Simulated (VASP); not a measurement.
# Al34GaN36 (a cell with a defect) in VASP: further runs

Al34GaN36 (a cell with a defect) is run at these levels: PBE; tasks: single point.

Everything below comes from runs of VASP 6.6.1. Logs are shortened: lines on timing, memory, paths and dates and some standing lists are left out, and cuts for length are marked.

## Step 1: The cell of the first run

The cell holds a defect, 71 atoms: a = 9.389 Å, b = 9.389 Å, c = 10.035 Å, α = 90.00°, β = 90.00°, γ = 120.00°.

## Step 2: Single point, PBE

Contents of INCAR:

```
SYSTEM = Al34GaN36
PREC     = Accurate       ! precision mode
ENCUT    = 520            ! plane-wave cutoff, eV
EDIFF    = 1E-6           ! SCF threshold, eV
ISMEAR   = -1             ! smearing method
SIGMA    = 0.01           ! smearing width, eV
LREAL    = Auto         
LASPH    = .TRUE.         ! aspherical terms in the spheres
NELM     = 120            ! most SCF steps
ALGO     = Normal         ! electronic algorithm
ISIF     = 2              ! what is computed and relaxed
LWAVE    = .FALSE.        ! write WAVECAR
LCHARG   = .FALSE.        ! write CHGCAR
GGA      = PE             ! functional
NELECT   = 298.0        
NBANDS   = 188            ! bands
GGA_COMPAT= .FALSE.
```

Contents of KPOINTS:

```
Automatic mesh
0
Gamma
  1 1 1
  0.25 0.25 0.25
```

Contents of POSCAR:

```
Al34GaN36
1.0
    9.3892708700      0.0000000900      0.0000000000
   -4.6946355100      8.1313470500      0.0000000000
    0.0000000000      0.0000000000     10.0348065900
Al N Ga
34 36 1
Direct
    0.2215168926      0.1149729527      0.2486388729
    0.1057940108      0.2185110265      0.5008275899
    0.2207187964      0.1108645314      0.7504494414
    0.1129331516      0.2256025943      1.0059806245
    0.1057013872      0.5543331213      0.5006418365
    0.2237705112      0.4455483154      0.7427642908
    0.1127932832      0.5548319315      1.0059726522
    0.2213083486      0.7736604946      0.2486166502
    0.1088236061      0.8880374858      0.4987343757
    0.2205888343      0.7770753039      0.7503275656
    0.1132940206      0.8904540595      1.0027800645
    0.5571731406      0.1121459881      0.2506201766
    0.4415267223      0.2233608957      0.4989660693
    0.5547947463      0.1110046029      0.7484137270
    0.4445692760      0.2212945714      0.9992258356
    0.5639645207      0.4430652052      0.2390954901
    0.5513771421      0.4467080212      0.7523133538
    0.4398674207      0.5536684061      1.0049118445
    0.5641995423      0.7883884318      0.2392396882
    0.4415690284      0.8854783735      0.4990137035
    0.5512789230      0.7718680450      0.7523120583
    0.4444267596      0.8906082738      0.9992511475
    0.8991713620      0.1181232228      0.2496648020
    0.7762151050      0.2218813093      0.4986264514
    0.8869648635      0.1097067822      0.7500882984
    0.7795530232      0.2235763544      1.0008204852
    0.8992527867      0.4487068252      0.2496236452
    0.7687635374      0.5533070847      0.4979022720
    0.8868979472      0.4446287802      0.7499801748
    0.7810157456      0.5562505083      1.0007052861
    0.8918682042      0.7797723896      0.2479645201
    0.7689741680      0.8831253772      0.4980783591
    0.8863526636      0.7768876278      0.7488046663
    0.7810692764      0.8923870652      1.0007025955
    0.2199291684      0.1097038381      0.4413248985
    0.1056439154      0.2056735471      0.1860827095
    0.2236943490      0.1114071229      0.9390550695
    0.1063808437      0.2156792693      0.6929304454
    0.2008064852      0.4340333724      0.4637428692
    0.1061621125      0.5665538517      0.1861649234
    0.2194555882      0.4438042010      0.9392890551
    0.1063750400      0.5573318864      0.6926881886
    0.2199344996      0.7779295289      0.4413872814
    0.1153137749      0.8911131139      0.1924039076
    0.2235519336      0.7803073637      0.9389298055
    0.1092115847      0.8880014524      0.6895992402
    0.5523776634      0.1101100402      0.4415864880
    0.4459926920      0.2192441116      0.1880967992
    0.5570829984      0.1124824638      0.9384938230
    0.4439888393      0.2224037357      0.6900489748
    0.5528328364      0.4380785777      0.4294832154
    0.4681396890      0.5676596915      0.1948712197
    0.5574017373      0.4438565871      0.9451788547
    0.4449478322      0.5558535298      0.7084045852
    0.5533674835      0.7828910648      0.4297319496
    0.4458269274      0.8933255358      0.1881417427
    0.5574186655      0.7815931248      0.9451970912
    0.4438870478      0.8883164026      0.6900786715
    0.8822791104      0.1062307285      0.4417040787
    0.7790023396      0.2230731168      0.1914329871
    0.8882576559      0.1124619223      0.9387350833
    0.7766974165      0.2217859992      0.6893714331
    0.8822351775      0.4441835896      0.4416728873
    0.7849575882      0.5573992724      0.1888950208
    0.8881180155      0.4438243624      0.9386529691
    0.7742099311      0.5542406323      0.6896096041
    0.8852027629      0.7766114128      0.4399506817
    0.7850552444      0.8946309738      0.1888395140
    0.8903453558      0.7791818355      0.9395513422
    0.7742221186      0.8869140483      0.6898089104
    0.4126089480      0.5399963789      0.4072129306
```

Potentials or basis: VASP PAW PBE potentials, release 64 (Al, N, Ga_d).

On the command line:

```sh
> cat potpaw_PBE.64/Al/POTCAR potpaw_PBE.64/N/POTCAR potpaw_PBE.64/Ga_d/POTCAR > POTCAR
> mpirun -np 1 vasp_std > vasp.out
```

OUTCAR:

```text
SYSTEM = Al34GaN36
   PREC = Accurate
   ENCUT = 520
   EDIFF = 1E-6
   ISMEAR = -1
   LREAL = Auto
   LASPH = .TRUE.
   NELM = 120
   ISIF = 2
   GGA = PE
   NELECT = 298.0

 ion  position               nearest neighbor table
   1  0.222  0.115  0.249-  36 1.80  44 1.91  48 1.93  35 1.93   4 3.02  23 3.04  11 3.07  13 3.08
                            15 3.09   2 3.10   9 3.12  31 3.12  16 3.15  12 3.16   8 3.20
   2  0.106  0.219  0.501-  39 1.80  35 1.91  59 1.91  38 1.93  23 3.03   6 3.05  25 3.07   3 3.09
                             1 3.10  71 3.10  24 3.11   9 3.12  13 3.13   5 3.15  32 3.16
   3  0.221  0.111  0.750-  38 1.87  37 1.89  46 1.91  50 1.91  15 3.09   2 3.09  13 3.10  11 3.10
                             9 3.11  25 3.13   6 3.13  17 3.13  10 3.13  14 3.14  33 3.14   4 3.14
   4  0.113  0.226  0.006-  36 1.81  41 1.90  61 1.95  37 1.95  23 3.00   1 3.02  18 3.08   7 3.09
                            26 3.12  34 3.12  15 3.13   3 3.14  11 3.15  25 3.16   6 3.19
   5  0.106  0.554  0.501-  39 1.79  63 1.91  43 1.91  42 1.93  27 3.03   6 3.05  29 3.07  10 3.09
                             8 3.10  71 3.10  24 3.11   9 3.12  20 3.13   2 3.15  28 3.16
   6  0.224  0.446  0.743-  54 1.83  42 1.93  38 1.94  41 1.97   2 3.05   5 3.05  21 3.07  17 3.07
                            10 3.13   3 3.13  25 3.16  29 3.16  18 3.16   4 3.19   7 3.19
   7  0.113  0.555  0.006-  40 1.81  41 1.89  65 1.95  45 1.95  27 3.00   8 3.02  18 3.08   4 3.09
                            26 3.12  30 3.12  22 3.13  10 3.14  11 3.15  29 3.16   6 3.19
   8  0.221  0.774  0.249-  40 1.80  44 1.90  56 1.93  43 1.94   7 3.02  27 3.04  11 3.07  20 3.09
                            22 3.09   5 3.10   9 3.11  31 3.12  19 3.15  12 3.17   1 3.20
   9  0.109  0.888  0.499-  43 1.89  35 1.89  67 1.91  46 1.92  31 3.07  33 3.09  10 3.11   3 3.11
[... 74 lines left out ...]
  58  0.444  0.888  0.690-  14 1.90  10 1.91  20 1.92  21 1.92
  59  0.882  0.106  0.442-  24 1.89  32 1.90   2 1.91  23 1.93
  60  0.779  0.223  0.191-  12 1.90  26 1.91  23 1.92  27 1.93
[... 8 lines left out ...]
  69  0.890  0.779  0.940-  34 1.91  30 1.91  33 1.91  11 1.92
  70  0.774  0.887  0.690-  33 1.90  25 1.91  21 1.92  32 1.92
  71  0.413  0.540  0.407-  39 1.81  51 1.99  55 2.00  52 2.18  19 2.64  16 2.64   5 3.10   2 3.10

  LATTYP: Found a hexagonal cell.
 ALAT       =     9.3892708700
 C/A-ratio  =     1.0687524866

  Lattice vectors:

 A1 = (   9.3892708700,   0.0000000900,   0.0000000000)
 A2 = (  -4.6946355100,   8.1313470500,   0.0000000000)
 A3 = (   0.0000000000,   0.0000000000,  10.0348065900)

Analysis of symmetry for initial positions (statically):
=====================================================================
 Subroutine PRICEL returns:
 Original cell was already a primitive cell.

 Routine SETGRP: Setting up the symmetry group for a
 hexagonal supercell.

 Subroutine GETGRP returns: Found  1 space group operations
 (whereof  1 operations were pure point group operations)
 out of a pool of 24 trial point group operations.

The static configuration has the point symmetry C_1 .

Analysis of symmetry for dynamics (positions and initial velocities):
=====================================================================
 Subroutine PRICEL returns:
 Original cell was already a primitive cell.

 Routine SETGRP: Setting up the symmetry group for a
 hexagonal supercell.

 Subroutine GETGRP returns: Found  1 space group operations
 (whereof  1 operations were pure point group operations)
 out of a pool of 24 trial point group operations.

The dynamic configuration has the point symmetry C_1 .

 Subroutine INISYM returns: Found  1 space group operations
 (whereof  1 operations are pure point group operations),
 and found     1 'primitive' translations

----------------------------------------------------------------------------------------

[... 186 lines left out ...]
            Coordinates               Weight
  0.250000  0.250000  0.250000      2.000000
 -0.250000  0.500000  0.250000      2.000000
  0.500000  0.250000  0.250000      2.000000
 -0.250000 -0.250000  0.250000      2.000000
  0.250000  0.500000  0.250000      2.000000
  0.500000 -0.250000  0.250000      2.000000
   k-points           NKPTS =      6   k-points in BZ     NKDIM =      6   number of bands    NBANDS=    188
   number of dos      NEDOS =    301   number of ions     NIONS =     71
   total plane-waves  NPLWV = 392000
   dimension x,y,z NGX =    70 NGY =   70 NGZ =   80
   dimension x,y,z NGXF=   140 NGYF=  140 NGZF=  160
   ions per type =              34  36   1
   NGX,Y,Z   is equivalent  to a cutoff of  12.39, 12.39, 13.25 a.u.
   NGXF,Y,Z  is equivalent  to a cutoff of  24.79, 24.79, 26.51 a.u.
 SYSTEM =  Al34GaN36
   PREC   = accura    normal or accurate (medium, high low for compatibility)
   ISTART =      0    job   : 0-new  1-cont  2-samecut
   ICHARG =      2    charge: 1-file 2-atom 10-const
   ISPIN  =      1    spin polarized calculation?
   LNONCOLLINEAR =      F non collinear calculations
   LSORBIT =      F    spin-orbit coupling
   LASPH  =      T    aspherical Exc in radial PAW
   ENCUT  =  520.0 eV  38.22 Ry    6.18 a.u.  17.46 17.46 18.66*2*pi/ulx,y,z
   NELM   =    120;   NELMIN=  2; NELMDL= -5     # of ELM steps
   EDIFF  = 0.1E-05   stopping-criterion for ELM
   LREAL  =      T    real-space projection
   EDIFFG = 0.1E-04   stopping-criterion for IOM
   NSW    =      0    number of steps for IOM
   IBRION =     -1    ionic relax: 0-MD 1-quasi-New 2-CG
   NFREE  =      0    steps in history (QN), initial steepest desc. (CG)
   ISIF   =      2    stress and relaxation
   ISYM   =      2    0-nonsym 1-usesym 2-fastsym
   POTIM  = 0.5000    time-step for ionic-motion
   TEBEG  =    0.0;   TEEND  =   0.0 temperature during run
   PSTRESS=    0.0 pullay stress
   NELECT =     298.0000    total number of electrons
   NUPDOWN=      -1.0000    fix difference up-down
   EMIN   =  10.00;   EMAX   =-10.00  energy-range for DOS
   EFERMI =   0.00;   METHOD = LEGACY
   ISMEAR =    -1;   SIGMA  =   0.01  broadening in eV -4-tet -1-fermi 0-gaus
   EFERMI_NEDOS =   21; number of points for ismear=-14 and -15
   IALGO  =     38    algorithm
   IMIX   =      4    mixing-type and parameters
     AMIX     =   0.40;   BMIX     =  1.00
     AMIX_MAG =   1.60;   BMIX_MAG =  1.00
  volume/ion in A,a.u.               =      10.79        72.82
  Fermi-wavevector in a.u.,A,eV,Ry     =   1.195031  2.258281 19.430464  1.428099
  Thomas-Fermi vector in A             =   2.331006
   LORBIT       =      0    0 simple, 1 ext, 2 COOP (PROOUT), +10 PAW based schemes
   GGA     = PE    functional components
   LHFCALC =     F    Hartree Fock is set to
   AEXX    =    0.0000 exact exchange contribution
   IVDW    =     0    specifies the selected vdW correction
   LEPSILON=     F    determine dielectric tensor
   LRPA    =     F    only Hartree local field effects (RPA)
 non-spin polarized calculation
  energy-cutoff  :      520.00
  volume of cell :      766.13
 maximum number of plane-waves:     20622
 NGX is ok and might be reduce to    70
   NGX = 35   NGY = 35   NGZ = 37

 number of electron     298.0000002 magnetization

 Free energy of the ion-electron system (eV)
  ---------------------------------------------------
  ext. energy  EPLUGINS =         0.00000000
  ---------------------------------------------------
  free energy    TOTEN  =      -500.59284943 eV

  energy without entropy =     -500.59284943  energy(sigma->0) =     -500.59284943

 E-fermi :   7.2458     XC(G=0): -10.8279

 val. band max:        6.9587140772   @ k =   0.5000  -0.2500   0.2500
 cond. band min:      10.7501099186   @ k =   0.5000  -0.2500   0.2500
 fundamental gap:      3.7913958414
 Fermi energy:         7.2457603879

 k-point     1 :       0.2500    0.2500    0.2500
  band No.  band energies     occupation
      1      -9.2089      2.00000
      2      -8.9505      2.00000
      3      -8.8063      2.00000
      4      -8.6995      2.00000
      5      -8.5309      2.00000
      6      -8.3507      2.00000
[... 973 lines left out ...]
    160      11.6776      0.00000
    161      11.7488      0.00000
 [bands above 161 left out]

------------------------ aborting loop because EDIFF is reached ----------------------------------------

  FORCE on cell =-STRESS in cart. coord.  units (eV):
  Direction    XX          YY          ZZ          XY          YZ          ZX
  --------------------------------------------------------------------------------------
  -------------------------------------------------------------------------------------
  Total       36.2005380     35.9511846     34.5280750     -1.4996922     -2.0238971     -3.4414297
  in kB       75.7045938     75.1831318     72.2070453     -3.1362404     -4.2324871     -7.1969107
  external PRESSURE =      74.3649236 kB  Pullay stress =       0.0000000 kB

 VOLUME and BASIS-vectors are now :
 -----------------------------------------------------------------------------
  energy-cutoff  :      520.00
  volume of cell :      766.13
      direct lattice vectors                 reciprocal lattice vectors
     9.389270870  0.000000090  0.000000000     0.106504542  0.061490427  0.000000000
    -4.694635510  8.131347050  0.000000000    -0.000000001  0.122980853  0.000000000
     0.000000000  0.000000000 10.034806590     0.000000000  0.000000000  0.099653141

 POSITION                                       TOTAL-FORCE (eV/Angst)
 -----------------------------------------------------------------------------------
      1.54013      0.93488      2.49504         0.004098     -0.017750     -0.013273
     -0.03250      1.77679      5.02571        -0.023849      0.043985     -0.033329
      1.55192      0.90148      7.53062         0.024679     -0.020102     -0.009112
      0.00124      1.83445      0.06001        -0.036549     -0.001304     -0.020402
     -1.60993      4.50748      5.02384         0.005550      0.013747     -0.025834
      0.00935      3.62291      7.45350         0.026956     -0.013376     -0.010294
[... 63 lines left out ...]
      3.10564      7.21181      6.92210        -0.035779      0.020982     -0.008145
      1.33901      4.39090      4.08630         0.200935      0.139894      0.441600
 -----------------------------------------------------------------------------------
    total drift:                               -0.004084     -0.019833      0.029485

  FREE ENERGIE OF THE ION-ELECTRON SYSTEM (eV)
  ---------------------------------------------------
  free  energy   TOTEN  =      -500.5928494295 eV

  energy  without entropy=     -500.5928494295  energy(sigma->0) =     -500.59284943
```

Wall time 53 min (1 thread of Intel Xeon 8259CL, shared host); peak memory 1.1 GiB.

What came out:

- Free energy: -500.5928 eV
- Largest force: 0.505 eV/Å

Forces on the atoms (eV/Å):
```
Al   0.004 -0.018 -0.013
Al  -0.024  0.044 -0.033
Al   0.025 -0.020 -0.009
Al  -0.037 -0.001 -0.020
Al   0.006  0.014 -0.026
Al   0.027 -0.013 -0.010
Al  -0.033  0.004 -0.029
Al   0.018 -0.031 -0.012
Al  -0.019  0.019 -0.012
Al   0.026 -0.030 -0.009
Al  -0.028  0.013  0.009
Al   0.013 -0.021 -0.012
Al  -0.026  0.000  0.006
Al   0.023 -0.013  0.003
Al  -0.036  0.015 -0.007
Al  -0.011 -0.020 -0.004
Al   0.024 -0.016  0.002
Al  -0.042  0.009  0.096
Al  -0.009 -0.051 -0.008
Al  -0.042  0.024  0.005
Al   0.021 -0.022  0.004
Al  -0.029  0.007 -0.005
Al   0.000 -0.030 -0.013
Al  -0.026  0.018 -0.004
Al   0.020 -0.008 -0.006
Al  -0.030  0.008 -0.007
Al   0.010 -0.028 -0.020
Al   0.020  0.024  0.011
Al   0.033 -0.008 -0.010
Al  -0.037  0.007  0.004
Al   0.029 -0.024 -0.014
Al   0.015  0.060  0.015
Al   0.030 -0.016  0.002
Al  -0.037  0.009 -0.002
N    0.036 -0.018  0.006
N   -0.034 -0.015 -0.052
N    0.032 -0.025 -0.020
N   -0.046  0.029 -0.033
N    0.098  0.042 -0.061
N   -0.096  0.027 -0.015
N    0.056 -0.020 -0.019
N   -0.047  0.026  0.003
N    0.045 -0.028 -0.010
N   -0.036  0.004 -0.004
N    0.036 -0.023 -0.008
N   -0.039  0.025 -0.015
N    0.043 -0.018 -0.028
N   -0.060  0.035 -0.001
N    0.026 -0.027 -0.002
N   -0.041  0.019  0.006
N    0.113 -0.021  0.057
N   -0.052  0.000  0.041
N    0.017 -0.022  0.009
N   -0.051  0.031 -0.102
N    0.026  0.018  0.007
N   -0.034  0.025  0.005
N    0.035 -0.046 -0.010
N   -0.030  0.020  0.004
N    0.054 -0.026 -0.007
N   -0.049 -0.001 -0.007
N    0.020 -0.033 -0.018
N   -0.043  0.016 -0.011
N    0.052 -0.031 -0.015
N   -0.051  0.004  0.002
N    0.027 -0.025 -0.014
N   -0.037  0.021  0.007
N    0.037 -0.020 -0.001
N   -0.079  0.012  0.009
N    0.030 -0.022 -0.003
N   -0.036  0.021 -0.008
Ga   0.201  0.140  0.442
```

Levels at points of the mesh, in eV from the Fermi level:
```tsv
k point	band 146	band 147	band 148	band 149	band 150	band 151	band 152	band 153
(0.25, 0.25, 0.25)	-1.16	-0.90	-0.44	-0.29	3.51	3.65	3.73	3.88
```

Caveat: the cell carries a net charge on a neutralising background, which shifts energy and pressure; the cell is charged against a uniform background, so pressure and absolute levels hang on convention.

(Continued in part 2 of 2.)
